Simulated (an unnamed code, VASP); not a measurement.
One calculation of Y2Be2N, two programs

INCAR

```
SYSTEM = Y2Be2N
PREC = Accurate
ENCUT = 600
EDIFF = 1E-6
ISMEAR = 0
SIGMA = 0.1
LREAL = .FALSE.
LASPH = .TRUE.
NELM = 80
ALGO = Normal
ISIF = 3
LWAVE = .FALSE.
LCHARG = .FALSE.
GGA = PE
IBRION = 2
NSW = 100
EDIFFG = -0.01
```

Contents of KPOINTS:

```
Automatic mesh
0
G
  12 12 6
  0 0 0
```

The input POSCAR:

```
Y2Be2N
1.0
    3.5448711820      0.0000000000      0.0000000000
   -1.7724355910      3.0699484968      0.0000000000
    0.0000000000      0.0000000000      7.8554563241
Y Be N
2 2 1
Direct
    0.3333333333      0.6666666667      0.3322061620
    0.6666666667      0.3333333333      0.6677938380
    0.3333333333      0.6666666667      0.9524588251
    0.6666666667      0.3333333333      0.0475411749
    0.0000000000      0.0000000000      0.5000000000
```

Input for the unnamed code:

```yaml
crystal:
  lattice:
    - [3.544871182, 0.0, 0.0]
    - [-1.772435591, 3.0699484968, 0.0]
    - [0.0, 0.0, 7.8554563241]
  atoms:
    - { symbol: "Y", position: [0.3333333333, 0.6666666667, 0.332206162] }
    - { symbol: "Y", position: [0.6666666667, 0.3333333333, 0.667793838] }
    - { symbol: Be, position: [0.3333333333, 0.6666666667, 0.9524588251] }
    - { symbol: Be, position: [0.6666666667, 0.3333333333, 0.0475411749] }
    - { symbol: "N", position: [0.0, 0.0, 0.5] }
basis:
  ecutwfc: 420
kpoints:
  mp_grid: { grid: [12, 12, 6] }
hamiltonian:
  xc: pbe
scf:
  occupations: { method: gaussian, width: 0.1 }
output:
  forces: true
  stress: true
  eigenvalues: true
  write_density: true
  write_potential: true
  elf: true
  volumetric_format: npy
relax:
  adjacent_minimum: "off"
  f_tol: 0.01
  max_steps: 80
  cell: { stress_tol: 0.05 }
```

Alike in both runs: task relaxation of cell and atoms; functional PBE; k mesh 12 × 12 × 6; occupations gaussian, width 0.1 eV; no spin polarisation.

|  | VASP | unnamed code |
| --- | --- | --- |
| version | VASP 6.6.1 | unnamed code |
| potentials or method | VASP PAW PBE potentials, release 64 (Y_sv, Be, N) | scalar-relativistic, plane waves, PAW |
| plane-wave cutoff (eV) | 600 | 420 |
| valence electrons in the cell | 31 | 31 |

```tsv
	VASP	unnamed code	unnamed code less VASP
gap on the k mesh at the Fermi level, each at its own relaxed structure (eV)	none	none	-
relaxed volume (Å³/atom)	17.07	17.11	+0.035
relaxed length of the cell vector where the two differ most in proportion (Å)	3.540	3.542	+0.0025
```

A gap of «none» marks a metal or a gap that the smearing closes.

Run times:

|  | unnamed code | VASP |
| --- | --- | --- |
| wall time | 29 s | not given |
| run on | 1 thread | 1 core |
| processor | Intel Xeon 6975P-C (Granite Rapids) | Intel Xeon 8259CL |
| launch command | `dft run input.yaml --threads 1 --pin off --max-ram 2560MiB --backend cpu --events-out ev --progress --plain --runs-dir out` | `mpirun -np 1 vasp_std > vasp.out` |

Each time is that of a single run on a host shared with other jobs, which can slow it. The unnamed code's time covers its whole relaxation, of 6 steps. The unnamed code was a development build.
